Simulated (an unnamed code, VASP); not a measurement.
**La2AsN in VASP and in the unnamed code**

The input POSCAR:

```
La2AsN
1.0
    4.1169718887      0.0000000000      0.0000000000
    0.0000000000      4.1169718887      0.0000000000
    0.0000000000      0.0000000000      5.8394291594
N La As
1 2 1
Direct
    0.0000000000      0.0000000000      0.0000000000
    0.0000000000      0.0000000000      0.5000000000
    0.5000000000      0.5000000000      0.0000000000
    0.5000000000      0.5000000000      0.5000000000
```

INCAR.step1

```
SYSTEM = La2AsN
PREC = Accurate ; ENCUT = 660
ISMEAR = -1 ; SIGMA = 0.02
LREAL = .FALSE. ; LASPH = .TRUE.
NELM = 200 ; NBANDS = 24
GGA = PE ; ALGO = Normal
EDIFF = 1E-5 ; LWAVE = .TRUE.
LCHARG = .FALSE. ; GGA_COMPAT = .FALSE.
LMAXMIX = 6
```

INCAR.step2

```
SYSTEM = La2AsN
PREC = Accurate ; ENCUT = 660
EDIFF = 1E-6 ; ISMEAR = -1
SIGMA = 0.02 ; LREAL = .FALSE.
LASPH = .TRUE. ; NELM = 200
ALGO = Normal ; ISIF = 2
LWAVE = .FALSE. ; LCHARG = .FALSE.
METAGGA = R2SCAN ; LMIXTAU = .TRUE.
NBANDS = 24 ; ISTART = 1
GGA_COMPAT = .FALSE. ; LMAXMIX = 6
```

File KPOINTS:

```
regular mesh
0
G
  6 6 4
  0 0 0
```

Input for the unnamed code:

```yaml
crystal:
  lattice:
    - [4.1169718887, 0.0, 0.0]
    - [0.0, 4.1169718887, 0.0]
    - [0.0, 0.0, 5.8394291594]
  atoms:
    - { symbol: "N", position: [0.0, 0.0, 0.0] }
    - { symbol: La, position: [0.0, 0.0, 0.5] }
    - { symbol: As, position: [0.5, 0.5, 0.5] }
    - { symbol: La, position: [0.5, 0.5, 0.0] }
kpoints:
  mp_grid: { grid: [6, 6, 4] }
  band_path:
    path:
      - [0.0, 0.0, 0.0]
      - [0.0, 0.5, 0.0]
      - [0.5, 0.5, 0.0]
      - [0.0, 0.0, 0.5]
      - [0.0, 0.5, 0.5]
      - [0.5, 0.5, 0.5]
      - [0.0, 0.0, 0.2]
    npoints: 1
hamiltonian:
  xc: r2scan
scf:
  occupations: { method: fermi_dirac, width: 0.02 }
  n_extra_bands: 5
output:
  forces: true
  stress: true
  eigenvalues: true
```

Alike in both runs: task single point; functional r2SCAN; k mesh 6 × 6 × 4; occupations fermi-dirac, width 0.02 eV; no spin polarisation.

|  | VASP | unnamed code |
| --- | --- | --- |
| version | VASP 6.6.1 | unnamed code |
| potentials or method | VASP PAW PBE potentials, release 64 (N, La, As) | plane waves, PAW |
| plane-wave cutoff (eV) | 660 | 500 |
| valence electrons in the cell | 32 | 42 |

```csv
,VASP,unnamed code,unnamed code less VASP
pressure (GPa),-0.1,0.0,+0.14
```

VASP's potentials were made for PBE, not for r2SCAN. The functional is the same, so the differences come from potentials, cutoffs and numerics. VASP's potentials hold 32 valence electrons a cell and the unnamed code's 42, so a difference there can come from the potentials and not from the codes.

Spin-orbit coupling is off throughout.

Run times:

- unnamed code: 8.2 s of wall time on 2 threads of an Arm Neoverse V2, started by `dft run input.yaml --threads 2 --pin off --max-ram 2764MiB --backend cpu --events-out ev --progress --plain --runs-dir out`.

Each run was timed once on a shared host, so it is rough. A time includes anything else that the run computed. The unnamed code was a development build.
